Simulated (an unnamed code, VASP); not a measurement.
# TaN: VASP and the unnamed code over several settings

```
CELL_PARAMETERS angstrom
2.73231 0.00000 0.00000
0.00000 2.73231 0.00000
0.00000 0.00000 2.73231
ATOMIC_POSITIONS crystal
Ta 0.00000 0.00000 0.00000
N 0.50000 0.50000 0.50000
```

Single points on this cell with VASP 6.6.1 and the unnamed code. Each row is one pair of runs. Alike in all rows: spin: off; k mesh: 5 × 5 × 5; smearing: fermi-dirac, width 0.05 eV.

```csv
level,"VASP's potentials, cutoff","unnamed code's potentials, cutoff","gap on the k mesh at the Fermi level (eV), VASP","gap on the k mesh at the Fermi level (eV), the unnamed code","pressure (GPa), VASP","pressure (GPa), the unnamed code"
PBE0,"VASP PAW PBE potentials, release 64 (Ta_pv, N), 640 eV","unnamed-code PAW, 420 eV",none,none,-1.3,-0.4
r2SCANh,"VASP PAW PBE potentials, release 64 (Ta_pv, N), 520 eV","unnamed-code PAW, 500 eV",none,none,1.6,0.0
HF,"VASP PAW PBE potentials, release 64 (Ta_pv, N), 520 eV","unnamed-code PAW, 420 eV",none,none,3.1,7.3
```

Pressure (GPa): the two programs differ by at most 4.21.

VASP's potentials hold 16 valence electrons a cell and the unnamed code's 18, so a difference there can come from the potentials and not from the codes.

A gap of «none» marks a metal or a gap that the smearing closes.

The k mesh is coarse, so the values compare programs but aren't converged. Spin-orbit coupling is off throughout.

The unnamed code was a development build.
